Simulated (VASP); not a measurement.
Write the native input for VASP 6.6.1 that does the following.

```yaml
Task: single point
Functional: PBE
Potentials_or_basis: VASP PAW PBE potentials, release 64 (Ni, Te, H)
Cutoff: 600 eV
k_mesh: 6 × 6 × 4
Occupations: gaussian, width 0.1 eV
Spin: collinear spin, ferromagnetic start
Starting_moments: "[2.0, 0.0, 0.0, 0.0] μB"
Dipole_correction: no
Further_INCAR_settings: ALGO = Normal; EDIFF = 1e-06; NBANDS = 21
```

The structure of NiTeH2 lies in POSCAR:

```
NiTeH2
1.0
    3.0911692000      0.0000000000      0.0000000000
    0.0000000000      3.0911692000      0.0000000000
    0.0000000000      0.0000000000      6.4889879500
Ni Te H
1 1 2
Direct
    0.0000000000      0.0000000000      0.5000000000
    0.0000000000      0.0000000000      0.0000000000
    0.5000000000      0.5000000000      0.2358631600
    0.5000000000      0.5000000000      0.7641368400
```

The cell was generated, and may not be a known phase.

One way to write it, as run:

INCAR

```
ALGO     = Normal         # electronic algorithm
EDIFF    = 1E-6           # SCF threshold, eV
ENCUT    = 600            # plane-wave cutoff, eV
GGA      = PE             # functional
GGA_COMPAT= False        
ISIF     = 2              # what is computed and relaxed
ISMEAR   = 0              # smearing method
ISPIN    = 2              # spin polarisation
LASPH    = True           # aspherical terms in the spheres
LCHARG   = True           # write CHGCAR
LELF     = True           # ELF
LMAXMIX  = 4              # l up to which the mixer works
LORBIT   = 11             # projections on sites
LREAL    = False          # projectors in reciprocal space
LVHAR    = True         
LWAVE    = False          # write WAVECAR
MAGMOM   = 2 0 0 0        # initial moments
NBANDS   = 21             # bands
NELM     = 200            # most SCF steps
PREC     = Accurate       # precision mode
SIGMA    = 0.1            # smearing width, eV
```

KPOINTS

```
k-points
0
Gamma
  6 6 4
```

Potentials or basis: VASP PAW PBE potentials, release 64 (Ni, Te, H).

Command:

```bash
$ cat potpaw_PBE.64/Ni/POTCAR potpaw_PBE.64/Te/POTCAR potpaw_PBE.64/H/POTCAR > POTCAR
$ mpirun -np 1 vasp_std > vasp.out
```

Results of the run:

```
Pressure                                              : -11.3 GPa
Largest force                                         : 0.615 eV/Å
Net moment                                            : 0.63 μB per cell
Site moments                                          : Ni +0.66; Te -0.01; H +0.00 μB
Valence electrons inside the program's atomic spheres : Ni 8.71; Te 3.19; H 0.40
```

Caveat: the stress differs along the axes, from -16 to -9 GPa; a cell with one magnetic atom can't hold antiferromagnetic order, which such compounds often take.

Wall time 3.5 min on 1 thread of Intel(R) Xeon(R) Processor (Emerald Rapids) (shared host), peak memory 0.27 GiB.
